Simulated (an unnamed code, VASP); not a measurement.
# Two plane-wave programs on YTl4

```xyz
10
Lattice="4.6082 0.0219 0.0122 -2.2892 -5.6535 0.1373 0.0342 0.1927 -10.9838" Properties=species:S:1:pos:R:3 pbc="T T T"
Y    -0.0004    0.0009   -0.0022
Y     2.3200    0.1063   -5.4844
Tl    2.3396   -2.0914   -9.7816
Tl    0.0182   -2.2056   -4.2971
Tl    2.3354   -3.2395   -6.5415
Tl    0.0140   -3.3396   -1.0482
Tl    0.0427   -4.3910   -8.6870
Tl    2.3288   -4.4749   -3.1859
Tl    0.0254   -0.9669   -7.6432
Tl    2.3102   -1.0470   -2.1517
```

Change from the starting cell: cell x2, atoms moved at random (sigma 0.05 Å) and cell strained at random (1.5 %), then relaxed without symmetry.

Alike in both runs: functional PBE; k mesh 6 × 4 × 2; occupations gaussian, width 0.2 eV; no spin polarisation.

The unnamed code relaxed the structure, and its values are those at the end. VASP's run is a single point on that final structure, the one shown.

```csv
,VASP,unnamed code
version,VASP 6.6.1,unnamed code
potentials or method,"VASP PAW PBE potentials, release 64 (Y_sv, Tl_d)","scalar-relativistic, plane waves, PAW"
plane-wave cutoff (eV),520,420
valence electrons in the cell,126,126
```

```csv
,VASP,unnamed code,unnamed code less VASP
gap on the k mesh at the Fermi level (eV),none,none,-
pressure (GPa),0.0,0.1,+0.05
rms of the force components (eV/Å),0.005,0.005,0.0000
```

A gap of «none» marks a metal or a gap that the smearing closes. The functional is the same, so the differences come from potentials, cutoffs and numerics.

Spin-orbit coupling is off throughout.

Cost of the runs:

|  | unnamed code | VASP |
| --- | --- | --- |
| wall time | 239 s | not given |
| run on | 1 thread | 1 core |
| processor | Intel Xeon Platinum 8488C (Sapphire Rapids) | Intel Xeon Platinum 8488C (Sapphire Rapids) |
| launch command | `dft run input.yaml --threads 1 --pin off --max-ram 2560MiB --backend cpu --events-out ev --progress --plain --runs-dir out` | `mpirun -np 1 vasp_std > vasp.out` |

Each run was timed once on a shared host, so it is rough. The unnamed code's time covers its whole relaxation, of 9 steps. The unnamed code was a development build.
